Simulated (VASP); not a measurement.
GaN: single point with LDA

The system is GaN, a slab with vacuum.

```
Ga N
1.0
     3.03900    0.00000    0.00000
    -1.51950    2.63185    0.00000
     0.00000    0.00000   28.00000
Ga N
1 1
Direct
  0.33333 0.66667 0.51020
  0.66667 0.33333 0.48980
```

| Item | Value |
| --- | --- |
| Program | VASP 6.6.1 |
| Task | single point |
| Functional | LDA |
| Potentials or basis | VASP PAW LDA potentials, release 64 (Ga_d, N) |
| Cutoff | 520 eV |
| k mesh | 12 × 12 × 1 |
| Occupations | gaussian, width 0.02 eV |
| Spin | no spin polarisation |

* Largest force: 2.442 eV/Å
* Band gap on the k mesh: 1.23 eV

Forces in eV/Å, atoms in the order of the input:
```
Ga   0.000  0.000 -2.442
N    0.000  0.000  2.442
```

Levels at points of the mesh, in eV from the valence-band top:
```tsv
k point	band 5	band 6	band 7	band 8	band 9	band 10	band 11	band 12	band 13	band 14
(0.00, 0.00, 0.00)	-13.45	-13.07	-4.09	0.00	0.00	1.23	3.74	4.18	5.07	6.05
(0.50, 0.00, 0.00)	-13.31	-11.39	-6.43	-1.76	-1.21	2.52	5.18	8.12	8.93	9.37
```

Run time: 2.6 min on 1 thread of Intel Xeon 8481C, with other jobs on the host, peak memory 0.29 GiB.
